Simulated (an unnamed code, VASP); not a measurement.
# Te2Mo in VASP and in the unnamed code

```xyz
6
Lattice="5.9532 0.0000 0.0000 0.0000 5.9532 0.0000 0.0000 0.0000 5.6691" Properties=species:S:1:pos:R:3 pbc="T T T"
Te    1.7969    0.0000    0.0000
Te    4.1563    0.0000    0.0000
Te    0.0000    4.1563    0.0000
Te    0.0000    1.7969    0.0000
Mo    2.9766    2.9766    1.6236
Mo    2.9766    2.9766    4.0455
```

Alike in both runs: task relaxation of cell and atoms; functional PBE; k mesh 4 × 4 × 4; occupations gaussian, width 0.1 eV; no spin polarisation.

|  | VASP | unnamed code |
| --- | --- | --- |
| version | VASP 6.6.1 | unnamed code |
| potentials or method | VASP PAW PBE potentials, release 64 (Te, Mo_sv) | scalar-relativistic, plane waves, PAW |
| plane-wave cutoff (eV) | 600 | 420 |
| valence electrons in the cell | 52 | 92 |

VASP gave:

```
gap on the k mesh at the Fermi level, each at its own relaxed structure (eV)  : none
relaxed volume (Å³/atom)                                                      : 39.62
relaxed length of the cell vector where the two differ most in proportion (Å) : 4.814
```

Question: Which values does the unnamed code return?

Answer: gap on the k mesh at the Fermi level, each at its own relaxed structure (eV): none; relaxed volume (Å³/atom): 39.66; relaxed length of the cell vector where the two differ most in proportion (Å): 4.818.

A gap of «none» marks a metal or a gap that the smearing closes. VASP's potentials hold 52 valence electrons a cell and the unnamed code's 92, so a difference there can come from the potentials and not from the codes.

Spin-orbit coupling is off throughout. Noted on VASP's run: the volume moved by over 15 %.

Cost of the runs:

- unnamed code: 165 s of wall time on 1 thread of an Arm Neoverse V1, started by `dft run input.yaml --threads 1 --pin off --max-ram 2560MiB --backend cpu --events-out ev --progress --plain --runs-dir out`.

Each time is that of a single run on a shared host, so it is rough. The unnamed code's time covers its whole relaxation, of 12 steps. The unnamed code was a development build. These times show the scale of the cost.
